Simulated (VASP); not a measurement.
Set up this calculation in VASP 6.6.1, as the native input.

```yaml
Task: single point
Functional: PBE
Potentials_or_basis: VASP PAW PBE potentials, release 64 (C, Sn_d)
Cutoff: 600 eV
k_mesh: 6 × 6 × 6
Occupations: fermi-dirac, width 0.02 eV
Spin: no spin polarisation
Dipole_correction: no
Further_INCAR_settings: ALGO = Normal; EDIFF = 1e-06; NBANDS = 31
```

The structure of Sn3C lies in POSCAR:

```
Sn3C
1.0
    1.9889269009      1.1483074816      7.2261631390
   -1.9889269009      1.1483074816      7.2261631390
    0.0000000000     -2.2966149632      7.2261631390
C Sn
1 3
Direct
    0.9993786088     -0.0006213912     -0.0006213912
    0.4934145481      0.4934145481      0.4934145481
    0.3594778857      0.3594778857      0.3594778857
    0.8977289575      0.8977289575      0.8977289575
```

One way to write it, as run:

INCAR

```
SYSTEM = Sn3C
ALGO = Normal ; EDIFF = 1E-6
ENCUT = 600 ; GGA = PE
GGA_COMPAT = .False. ; ISIF = 2
ISMEAR = -1 ; LASPH = .True.
LCHARG = .False. ; LREAL = .False.
LWAVE = .False. ; NBANDS = 31
NELM = 120 ; PREC = Accurate
SIGMA = 0.02
```

KPOINTS

```
k-points
0
Gamma
  6 6 6
  0 0 0
```

Potentials or basis: VASP PAW PBE potentials, release 64 (C, Sn_d).

The run is started by

```console
$ cat potpaw_PBE.64/C/POTCAR potpaw_PBE.64/Sn_d/POTCAR > POTCAR
$ mpirun -np 1 vasp_std > vasp.out
```

Results of the run:

```yaml
Pressure: 1.8 GPa
Largest_force: 0.186 eV/Å
Band_gap_on_the_k_mesh: zero (bands 23 and 24 overlap by 1.88 eV)
```

Caveat: spin-orbit coupling is left out, which moves the levels of the heavy elements.

It took 7.7 min on 1 thread of Intel Xeon 8259CL, with other jobs on the host, peak memory 0.56 GiB.
